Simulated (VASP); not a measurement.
A run of VASP 6.6.1:

INCAR

```
  PREC = Accurate
  ENCUT = 560
  EDIFF = 1E-7
  ISMEAR = -1
  SIGMA = 0.05
  LREAL = F
  LASPH = T
  NELM = 200
  ALGO = Normal
  ISIF = 3
  LWAVE = F
  LCHARG = F
  LMAXMIX = 4
  LDAU = T
  LDAUTYPE = 2
  LDAUL = 2
  LDAUU = 6
  LDAUJ = 0
  LDAUPRINT = 1
  GGA = PS
  IBRION = 2
  NSW = 100
  EDIFFG = -0.1
  GGA_COMPAT = F
  NELMIN = 4
```

The input KPOINTS:

```
regular mesh
0
Gamma
  9 9 5
```

The input POSCAR:

```
Ru
1.0
    2.7058000000      0.0000000000      0.0000000000
   -1.3529000000      2.3432915376      0.0000000000
    0.0000000000      0.0000000000      4.2819000000
Ru
2
Direct
    0.3272430433      0.6845396667      0.2590884200
    0.6885344967      0.3497413733      0.7520475800
```

Potentials or basis: VASP PAW PBE potentials, release 64 (Ru_sv).

The run is started by

```console
$ cat potpaw_PBE.64/Ru_sv/POTCAR > POTCAR
$ mpirun -np 1 vasp_std > vasp.out
```

Hardware: 1 thread of AMD EPYC 9R45 96-Core Processor (Zen 5), with other jobs on the host.

**Question.** Estimate the wall time of this run.

**Answer.** It took 6.5 min on 1 thread of AMD EPYC 9R45 96-Core Processor (Zen 5), on a shared host, peak memory 0.21 GiB. Counts: scf iterations 80, k points 203, ion steps 7.
